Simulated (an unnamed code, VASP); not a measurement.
## CaO: VASP beside the unnamed code

The input INCAR:

```
PREC = Accurate
ENCUT = 600
EDIFF = 1E-6
ISMEAR = 0
SIGMA = 0.02
LREAL = F
LASPH = T
NELM = 120
ALGO = Normal
ISIF = 2
LWAVE = F
LCHARG = F
GGA = CA
NBANDS = 15
GGA_COMPAT = F
```

File KPOINTS:

```
Automatic mesh
0
Gamma
  8 8 8
```

POSCAR

```
CaO
1.0
    0.0000000000      2.3536833324      2.3536833324
    2.3536833324      0.0000000000      2.3536833324
    2.3536833324      2.3536833324      0.0000000000
Ca O
1 1
Direct
    0.0000000000      0.0000000000      0.0000000000
    0.5000000000      0.5000000000      0.5000000000
```

Input for the unnamed code:

```yaml
crystal:
  lattice:
    - [0.0, 2.3536833324, 2.3536833324]
    - [2.3536833324, 0.0, 2.3536833324]
    - [2.3536833324, 2.3536833324, 0.0]
  atoms:
    - { symbol: Ca, position: [0.0, 0.0, 0.0] }
    - { symbol: O, position: [0.5, 0.5, 0.5] }
basis:
  ecutwfc: 420
kpoints:
  mp_grid: { grid: [8, 8, 8] }
  band_path:
    path:
      - [[0.0, 0.0, 0.0], [0.5, 0.0, 0.5], [0.625, 0.25, 0.625]]
      - [[0.375, 0.375, 0.75], [0.0, 0.0, 0.0], [0.5, 0.5, 0.5], [0.5, 0.25, 0.75], [0.5, 0.0, 0.5]]
    npoints: 10
hamiltonian:
  xc: lda
  pseudopotentials: { kind: paw, paw: { folder: soft_1 } }
scf:
  occupations: { method: gaussian, width: 0.02 }
  n_extra_bands: 7
output:
  forces: true
  stress: true
  eigenvalues: true
```

Alike in both runs: task single point; functional LDA; k mesh 8 × 8 × 8; occupations gaussian, width 0.02 eV; no spin polarisation.

```csv
,VASP,unnamed code
version,VASP 6.6.1,unnamed code
potentials or method,"VASP PAW LDA potentials, release 64 (Ca_sv, O)","scalar-relativistic, plane waves, PAW"
plane-wave cutoff (eV),600,420
valence electrons in the cell,16,16
```

```tsv
	VASP	unnamed code	unnamed code less VASP
gap on the k mesh at the Fermi level (eV)	3.42	3.45	+0.028
least direct gap on the mesh (eV)	3.78	3.81	+0.029
pressure (GPa)	0.9	0.0	-0.89
```

The unnamed code warns that its potentials were made for another functional, while VASP's fit it. LDA's correlation is that of Perdew and Zunger in VASP and of Perdew and Wang (1992) in the unnamed code.

Cost of the runs:

|  | VASP | unnamed code |
| --- | --- | --- |
| wall time | not given | 0.37 s |
| run on | 1 core | 4 threads |
| processor | Intel Xeon Platinum 8559C (Emerald Rapids) | Intel Xeon 6975P-C (Granite Rapids) |
| launch command | `mpirun -np 1 vasp_std > vasp.out` | `dft run input.yaml --threads 4 --pin off --max-ram 12288MiB --backend cpu --events-out ev --progress --plain --runs-dir out` |

Each run was timed once on a shared host, so it is rough. A run may also have computed things that aren't shown. The unnamed code was a development build.
